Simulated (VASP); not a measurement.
A run of VASP 6.6.1 is set up as follows.

Contents of INCAR:

```
SYSTEM = Ta
ALGO     = Normal         ! electronic algorithm
EDIFF    = 1E-6           ! SCF threshold, eV
ENCUT    = 500            ! plane-wave cutoff, eV
GGA      = CA             ! functional
GGA_COMPAT= .FALSE.      
ISIF     = 2              ! what is computed and relaxed
ISMEAR   = -1             ! smearing method
LASPH    = .TRUE.         ! aspherical terms in the spheres
LCHARG   = .TRUE.         ! write CHGCAR
LELF     = .TRUE.         ! ELF
LREAL    = .FALSE.        ! projectors in reciprocal space
LVHAR    = .TRUE.       
LWAVE    = .FALSE.        ! write WAVECAR
NBANDS   = 12             ! bands
NELM     = 120            ! most SCF steps
PREC     = Accurate       ! precision mode
SIGMA    = 0.05           ! smearing width, eV
```

Contents of KPOINTS:

```
k-points
0
G
  14 14 14
  0 0 0
```

File POSCAR:

```
Ta
1.0
    2.4906369222      0.0000000000      0.0000000000
    0.0000000000      2.4906369222      0.0000000000
    0.0000000000      0.0000000000      2.4906369222
Ta
1
Direct
    0.0000000000      0.0000000000      0.0000000000
```

Potentials or basis: VASP PAW LDA potentials, release 64 (Ta_pv).

The run is started by

```bash
$ cat potpaw_LDA.64/Ta_pv/POTCAR > POTCAR
$ mpirun -np 1 vasp_std > vasp.out
```

What does it give for the band gap on the k mesh?

Zero (an odd number of electrons rules out a gap without spin polarisation).

What does it give for the pressure?

58.3 GPa.

Caveat: the cell stands under pressure; spin-orbit coupling is left out, which moves the levels of the heavy elements.

The LDA single point behind this took 10 s of wall time on one MPI rank of Intel Xeon 8481C. The host was shared, so the time is rough.
